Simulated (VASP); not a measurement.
# MgSi15C15 (a cell with a defect) in VASP: settings compared, part 3 of 4

VASP 6.6.1.

### 5 Single point, LDA

Contents of INCAR:

```
ALGO     = Normal         # electronic algorithm
EDIFF    = 1E-6           # SCF threshold, eV
ENCUT    = 520            # plane-wave cutoff, eV
GGA      = CA             # functional
GGA_COMPAT= False        
ISIF     = 2              # what is computed and relaxed
ISMEAR   = -1             # smearing method
LASPH    = True           # aspherical terms in the spheres
LCHARG   = False          # write CHGCAR
LREAL    = Auto         
LWAVE    = False          # write WAVECAR
NBANDS   = 82             # bands
NELECT   = 120.0        
NELM     = 120            # most SCF steps
PREC     = Accurate       # precision mode
SIGMA    = 0.01           # smearing width, eV
```

Contents of KPOINTS:

```
Automatic mesh
0
Gamma
  1 1 1
  0.25 0.25 0.25
```

Contents of POSCAR:

```
MgSi15C15
1.0
    6.1879230300      0.0000000600      0.0000000000
   -3.0939615600      5.3588985100      0.0000000000
    0.0000000000      0.0000000000     10.1287833600
Si Mg C
15 1 15
Direct
    0.3271205400      0.1564178500      0.9396775000
   -0.0113913000     -0.0096699500      0.6884582200
    0.0045814100      0.0063402100      0.1842994300
    0.3278126400      0.6639056800      0.9400154100
    0.1512304900      0.8257957000      0.4328756000
   -0.0075075700      0.4897072600      0.6884408800
    0.0060640400      0.5021853000      0.1859296600
    0.8313957100      0.1626692400      0.9372509100
    0.6935067100      0.3134507400      0.4252600200
    0.4996812800     -0.0046637200      0.6871487300
    0.4913467000     -0.0022885100      0.1844550500
    0.8404165600      0.6676527700      0.9411783000
    0.6968714900      0.8920101400      0.4234041200
    0.5013749900      0.4947242700      0.7387428500
    0.4980382400      0.4999218400      0.1834678300
    0.1855649300      0.3356074700      0.4424549200
    0.3258319300      0.1525496100      0.7473642600
    0.1727022100      0.3388080900      0.2380476300
   -0.0033206000     -0.0022160000     -0.0008628300
    0.3280428700      0.6610483200      0.7477329800
    0.1614647600      0.8341191800      0.2482512700
   -0.0169927900      0.5082429600      0.5060914300
   -0.0043304300      0.4951175400      0.0000235300
    0.8292136400      0.1590758900      0.7499634700
    0.6663757500      0.3365647700      0.2459242000
    0.4840252500     -0.0068322800      0.5001893300
    0.4979578700     -0.0030195300     -0.0010225700
    0.8408510100      0.6644797100      0.7545486200
    0.6644101900      0.8358092500      0.2446140900
    0.9723652700      0.9606077200      0.5072081900
    0.5005359500      0.4982076800     -0.0064319400
```

Potentials or basis: VASP PAW LDA potentials, release 64 (Si, Mg, C).

Command:

```console
cat potpaw_LDA.64/Si/POTCAR potpaw_LDA.64/Mg/POTCAR potpaw_LDA.64/C/POTCAR > POTCAR
mpirun -np 1 vasp_std > vasp.out
```

OUTCAR:

```text
EDIFF = 1E-6
   ENCUT = 520
   GGA = CA
   ISIF = 2
   ISMEAR = -1
   LASPH = True
   LREAL = Auto
   NELECT = 120.0
   NELM = 120
   PREC = Accurate

 ion  position               nearest neighbor table
   1  0.327  0.156  0.940-  27 1.87  19 1.87  31 1.91  17 1.95  14 2.73  12 3.02   3 3.02  11 3.02
                             4 3.05  15 3.08   8 3.09   8 3.10  10 3.12   2 3.13   4 3.14
   2  0.989  0.990  0.688-  30 1.84  24 1.87  28 1.87  17 1.90  10 3.04   8 3.08   6 3.08  14 3.08
                            12 3.09  16 3.11   6 3.11  13 3.12   1 3.13   5 3.13  10 3.15
   3  0.005  0.006  0.184-  18 1.86  19 1.88  21 1.88  29 1.92  13 2.94   1 3.02  11 3.04  15 3.05
                            12 3.06   8 3.06   7 3.06   5 3.07   7 3.12  15 3.13  16 3.16
   4  0.328  0.664  0.940-  23 1.88  27 1.88  31 1.89  20 1.95  14 2.74  12 3.03   7 3.03  15 3.05
                             1 3.05  11 3.05   8 3.09   8 3.10  10 3.12   6 3.12   1 3.14
   5  0.151  0.826  0.433-  30 1.85  22 1.86  21 1.87  26 1.91   9 3.02  13 3.04   7 3.05  16 3.06
                             3 3.07  11 3.11   2 3.13  16 3.15
   6  0.992  0.490  0.688-  22 1.85  28 1.87  24 1.88  20 1.90  10 3.05   8 3.07   2 3.08  14 3.10
                             2 3.11  16 3.11  12 3.11   9 3.11   4 3.12  10 3.13
   7  0.006  0.502  0.186-  18 1.85  23 1.88  21 1.89  25 1.92   9 2.95   4 3.03  11 3.04   5 3.05
                            12 3.05  15 3.05   3 3.06   8 3.11   3 3.12  15 3.14  16 3.19
   8  0.831  0.163  0.937-  19 1.88  23 1.89  27 1.89  24 1.90   3 3.06   6 3.07   2 3.08   4 3.09
                             1 3.09  12 3.09  10 3.09  11 3.10  12 3.10   1 3.10   4 3.10   7 3.11
   9  0.694  0.313  0.425-  22 1.78  25 1.84  26 1.90  13 2.62   7 2.95  11 2.98  16 2.98   5 3.02
                             6 3.11  16 3.22
  10  0.500  0.995  0.687-  17 1.88  24 1.88  20 1.89  26 1.90   2 3.04   6 3.05   8 3.09   4 3.12
                             1 3.12  14 3.13  13 3.13   6 3.13  14 3.15   2 3.15
  11  0.491  0.998  0.184-  27 1.88  21 1.88  29 1.90  25 1.92  13 2.96   9 2.98   1 3.02   7 3.04
                             3 3.04   4 3.05  15 3.09   8 3.10  15 3.10   5 3.11
  12  0.840  0.668  0.941-  23 1.86  19 1.86  28 1.89  31 1.90  14 2.74   1 3.02   4 3.03   7 3.05
                             3 3.06  15 3.06   2 3.09   8 3.09   8 3.10   6 3.11
  13  0.697  0.892  0.423-  30 1.76  29 1.84  26 1.89   9 2.62  16 2.90   3 2.94  11 2.96   5 3.04
                             2 3.12  10 3.13  16 3.32
  14  0.501  0.495  0.739-  20 1.82  28 1.83  17 1.84  31 2.58   1 2.73  12 2.74   4 2.74   2 3.08
                             6 3.10  10 3.13  10 3.15
  15  0.498  0.500  0.183-  18 1.83  25 1.89  29 1.90  31 1.92   4 3.05   7 3.05   3 3.05  12 3.06
                             1 3.08  11 3.09  11 3.10  16 3.11   3 3.13   7 3.14
  16  0.186  0.336  0.442-  18 2.07  22 2.11  30 2.12  13 2.90   9 2.98   5 3.06   2 3.11   6 3.11
                            15 3.11   5 3.15   3 3.16   7 3.19   9 3.22  13 3.32
  17  0.326  0.153  0.747-  14 1.84  10 1.88   2 1.90   1 1.95
  18  0.173  0.339  0.238-  15 1.83   7 1.85   3 1.86  16 2.07
  19  0.997  0.998  0.999-  12 1.86   1 1.87   3 1.88   8 1.88
  20  0.328  0.661  0.748-  14 1.82  10 1.89   6 1.90   4 1.95
  21  0.161  0.834  0.248-   5 1.87   3 1.88  11 1.88   7 1.89
  22  0.983  0.508  0.506-   9 1.78   6 1.85   5 1.86  16 2.11
  23  0.996  0.495  0.000-  12 1.86   4 1.88   7 1.88   8 1.89
  24  0.829  0.159  0.750-   2 1.87  10 1.88   6 1.88   8 1.90
  25  0.666  0.337  0.246-   9 1.84  15 1.89   7 1.92  11 1.92
  26  0.484  0.993  0.500-  13 1.89  10 1.90   9 1.90   5 1.91
  27  0.498  0.997  0.999-   1 1.87  11 1.88   4 1.88   8 1.89
  28  0.841  0.664  0.755-  14 1.83   2 1.87   6 1.87  12 1.89
  29  0.664  0.836  0.245-  13 1.84  11 1.90  15 1.90   3 1.92
  30  0.972  0.961  0.507-  13 1.76   2 1.84   5 1.85  16 2.12
  31  0.501  0.498  0.994-   4 1.89  12 1.90   1 1.91  15 1.92  14 2.58

  LATTYP: Found a hexagonal cell.
 ALAT       =     6.1879230300
 C/A-ratio  =     1.6368631786

  Lattice vectors:

 A1 = (   6.1879230300,   0.0000000600,   0.0000000000)
 A2 = (  -3.0939615600,   5.3588985100,   0.0000000000)
 A3 = (   0.0000000000,   0.0000000000,  10.1287833600)

Analysis of symmetry for initial positions (statically):
=====================================================================
 Subroutine PRICEL returns:
 Original cell was already a primitive cell.

[... 157 lines left out ...]
   LASPH  =      T    aspherical Exc in radial PAW
   ENCUT  =  520.0 eV  38.22 Ry    6.18 a.u.  11.51 11.51 18.83*2*pi/ulx,y,z
   NELM   =    120;   NELMIN=  2; NELMDL= -5     # of ELM steps
   EDIFF  = 0.1E-05   stopping-criterion for ELM
   LREAL  =      T    real-space projection
   EDIFFG = 0.1E-04   stopping-criterion for IOM
   NSW    =      0    number of steps for IOM
   IBRION =     -1    ionic relax: 0-MD 1-quasi-New 2-CG
   NFREE  =      0    steps in history (QN), initial steepest desc. (CG)
   ISIF   =      2    stress and relaxation
   ISYM   =      2    0-nonsym 1-usesym 2-fastsym
   POTIM  = 0.5000    time-step for ionic-motion
   TEBEG  =    0.0;   TEEND  =   0.0 temperature during run
   PSTRESS=    0.0 pullay stress
   NELECT =     120.0000    total number of electrons
   NUPDOWN=      -1.0000    fix difference up-down
   EMIN   =  10.00;   EMAX   =-10.00  energy-range for DOS
   EFERMI =   0.00;   METHOD = LEGACY
   ISMEAR =    -1;   SIGMA  =   0.01  broadening in eV -4-tet -1-fermi 0-gaus
   EFERMI_NEDOS =   21; number of points for ismear=-14 and -15
   IALGO  =     38    algorithm
   IMIX   =      4    mixing-type and parameters
     AMIX     =   0.40;   BMIX     =  1.00
     AMIX_MAG =   1.60;   BMIX_MAG =  1.00
  volume/ion in A,a.u.               =      10.83        73.12
  Fermi-wavevector in a.u.,A,eV,Ry     =   1.161652  2.195204 18.360180  1.349435
  Thomas-Fermi vector in A             =   2.298222
   LORBIT       =      0    0 simple, 1 ext, 2 COOP (PROOUT), +10 PAW based schemes
   GGA     = CA    functional components
   LHFCALC =     F    Hartree Fock is set to
   AEXX    =    0.0000 exact exchange contribution
   IVDW    =     0    specifies the selected vdW correction
   LEPSILON=     F    determine dielectric tensor
   LRPA    =     F    only Hartree local field effects (RPA)
 non-spin polarized calculation
  energy-cutoff  :      520.00
  volume of cell :      335.88
 maximum number of plane-waves:      9024
 NGX is ok and might be reduce to    48
   NGX = 23   NGY = 23   NGZ = 37

 number of electron     120.0000001 magnetization

 Free energy of the ion-electron system (eV)
  ---------------------------------------------------
  ext. energy  EPLUGINS =         0.00000000
  ---------------------------------------------------
  free energy    TOTEN  =      -267.91453233 eV

  energy without entropy =     -267.91453233  energy(sigma->0) =     -267.91453233

 E-fermi :   7.5974     XC(G=0): -11.2364

 val. band max:        7.3530466180   @ k =   0.5000  -0.2500   0.2500
 cond. band min:       8.0264437528   @ k =  -0.2500  -0.2500   0.2500
 fundamental gap:      0.6733971348
 Fermi energy:         7.5973924110

 k-point     1 :       0.2500    0.2500    0.2500
  band No.  band energies     occupation
      1      -6.8878      2.00000
      2      -6.3321      2.00000
      3      -5.9480      2.00000
      4      -5.8118      2.00000
      5      -5.3969      2.00000
      6      -5.0654      2.00000
[... 439 lines left out ...]
     71      12.4823      0.00000
     72      12.8425      0.00000
 [bands above 72 left out]

------------------------ aborting loop because EDIFF is reached ----------------------------------------

  FORCE on cell =-STRESS in cart. coord.  units (eV):
  Direction    XX          YY          ZZ          XY          YZ          ZX
  --------------------------------------------------------------------------------------
  -------------------------------------------------------------------------------------
  Total      -32.4811871    -30.3274760    -20.4596587     -4.6370585     -2.1197350     -1.5078628
  in kB     -154.9404293   -144.6668849    -97.5958267    -22.1195067    -10.1114732     -7.1927455
  external PRESSURE =    -132.4010470 kB  Pullay stress =       0.0000000 kB

 VOLUME and BASIS-vectors are now :
 -----------------------------------------------------------------------------
  energy-cutoff  :      520.00
  volume of cell :      335.88
      direct lattice vectors                 reciprocal lattice vectors
     6.187923030  0.000000060  0.000000000     0.161605112  0.093302757  0.000000000
    -3.093961560  5.358898510  0.000000000    -0.000000002  0.186605511  0.000000000
     0.000000000  0.000000000 10.128783360     0.000000000  0.000000000  0.098728541

 POSITION                                       TOTAL-FORCE (eV/Angst)
 -----------------------------------------------------------------------------------
      1.54025      0.83823      9.51779        -0.036376      0.110726      0.050186
      3.05339      5.30708      6.97324         0.129135     -0.000340      0.057504
      0.00873      0.03398      1.86673        -0.025305      0.134333      0.096293
     -0.02562      3.55780      9.52121        -0.133366      0.067143      0.083086
     -1.61918      4.42536      4.38450         0.191645     -0.143473      0.052700
      4.62633      2.62429      6.97307        -0.012814     -0.014369     -0.055683
[... 23 lines left out ...]
      3.04484      5.14780      5.13740         0.093522      0.047802     -0.024875
      1.55584      2.66984     10.06364         0.130974     -0.046301      0.068052
 -----------------------------------------------------------------------------------
    total drift:                                0.011830      0.019637      0.009698

  FREE ENERGIE OF THE ION-ELECTRON SYSTEM (eV)
  ---------------------------------------------------
  free  energy   TOTEN  =      -267.9145323318 eV

  energy  without entropy=     -267.9145323318  energy(sigma->0) =     -267.91453233
```

Run time: 7.9 min. Hardware: 1 thread of Intel Xeon 8259CL, shared host; peak memory 0.4 GiB.

What came out:

| Quantity | Value |
| --- | --- |
| Free energy | -267.9145 eV |
| Largest force | 0.588 eV/Å |

Forces in eV/Å, atoms in the order of the input:
```
Si  -0.036  0.111  0.050
Si   0.129  0.000  0.058
Si  -0.025  0.134  0.096
Si  -0.133  0.067  0.083
Si   0.192 -0.143  0.053
Si  -0.013 -0.014 -0.056
Si  -0.028  0.049 -0.058
Si  -0.158  0.080 -0.005
Si   0.573 -0.114  0.061
Si   0.082 -0.066 -0.040
Si  -0.064  0.057 -0.033
Si  -0.148 -0.046  0.053
Si  -0.129  0.008 -0.194
Si   0.180 -0.065  0.097
Si  -0.189  0.043 -0.077
Mg  -0.218 -0.029 -0.150
C   -0.163  0.215  0.034
C    0.181 -0.154  0.009
C    0.070 -0.085 -0.032
C   -0.148  0.177 -0.047
C    0.160 -0.077 -0.055
C   -0.493 -0.056 -0.055
C    0.156  0.001 -0.087
C   -0.165  0.111  0.032
C    0.118 -0.198  0.084
C    0.049  0.112 -0.081
C    0.030 -0.036  0.023
C   -0.236 -0.106  0.007
C    0.203  0.026  0.186
C    0.094  0.048 -0.025
C    0.131 -0.046  0.068
```

Caveat: the k points lie up to 0.59 Å⁻¹ apart; the cell carries a net charge on a neutralising background, which shifts energy and pressure; the cell is charged against a uniform background, so pressure and absolute levels hang on convention.

(Part 3 of 4 ends here.)
